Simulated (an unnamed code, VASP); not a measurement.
**One calculation of Ag, two programs**

File INCAR:

```
SYSTEM = Ag
PREC = Accurate
ENCUT = 520
EDIFF = 1E-7
ISMEAR = 0
SIGMA = 0.15
LREAL = .False.
LASPH = .True.
NELM = 80
ALGO = Fast
ISIF = 2
LWAVE = .False.
LCHARG = .False.
GGA = PS
NBANDS = 18
```

KPOINTS

```
regular mesh
0
Gamma
  24 24 14
  0 0 0
```

File POSCAR:

```
Ag
1.0
    2.9817451752      0.0000000000      0.0000000000
   -1.4908725876      2.5822670693      0.0000000000
    0.0000000000      0.0000000000      5.0659721232
Ag
2
Direct
    0.3333333333      0.6666666667      0.2500000000
    0.6666666667      0.3333333333      0.7500000000
```

Input for the unnamed code:

```yaml
crystal:
  lattice:
    - [2.9817451752, 0.0, 0.0]
    - [-1.4908725876, 2.5822670693, 0.0]
    - [0.0, 0.0, 5.0659721232]
  atoms:
    - { symbol: Ag, position: [0.3333333333, 0.6666666667, 0.25] }
    - { symbol: Ag, position: [0.6666666667, 0.3333333333, 0.75] }
basis:
  ecutwfc: 420
kpoints:
  mp_grid: { grid: [24, 24, 14] }
hamiltonian:
  xc: pbesol
scf:
  occupations: { method: gaussian, width: 0.15 }
output:
  forces: true
  stress: true
  eigenvalues: true
```

Change from the starting cell: strain +0.040 along x and y, +0.080 along z, atoms carried along.

Alike in both runs: task single point; functional PBEsol; k mesh 24 × 24 × 14; occupations gaussian, width 0.15 eV; no spin polarisation.

|  | VASP | unnamed code |
| --- | --- | --- |
| version | VASP 6.6.1 | unnamed code |
| potentials or method | VASP PAW PBE potentials, release 64 (Ag) | scalar-relativistic, plane waves, PAW |
| plane-wave cutoff (eV) | 520 | 420 |
| valence electrons in the cell | 22 | 38 |

|  | VASP | unnamed code | unnamed code less VASP |
| --- | --- | --- | --- |
| gap on the k mesh at the Fermi level (eV) | none | none | - |
| pressure (GPa) | -11.7 | -11.7 | +0.04 |
| traceless stress, the component that is largest in VASP (GPa) | -1.03 | -1.04 | -0.008 |

VASP's potentials were made for PBE, not for PBEsol. A gap of «none» marks a metal or a gap that the smearing closes. VASP's potentials hold 22 valence electrons a cell and the unnamed code's 38, so a difference there can come from the potentials and not from the codes.

Cost of the runs:

|  | unnamed code | VASP |
| --- | --- | --- |
| wall time | 9 s | not given |
| run on | 2 threads | 1 core |
| processor | Arm Neoverse V1 | Intel Xeon 8259CL |
| launch command | `dft run input.yaml --threads 2 --pin off --max-ram 5120MiB --backend cpu --events-out ev --progress --plain --runs-dir out` | `mpirun -np 1 vasp_std > vasp.out` |

Each run was timed once on a shared host, so it is rough. A time includes anything else that the run computed. The unnamed code was a development build. These times show the scale of the cost.
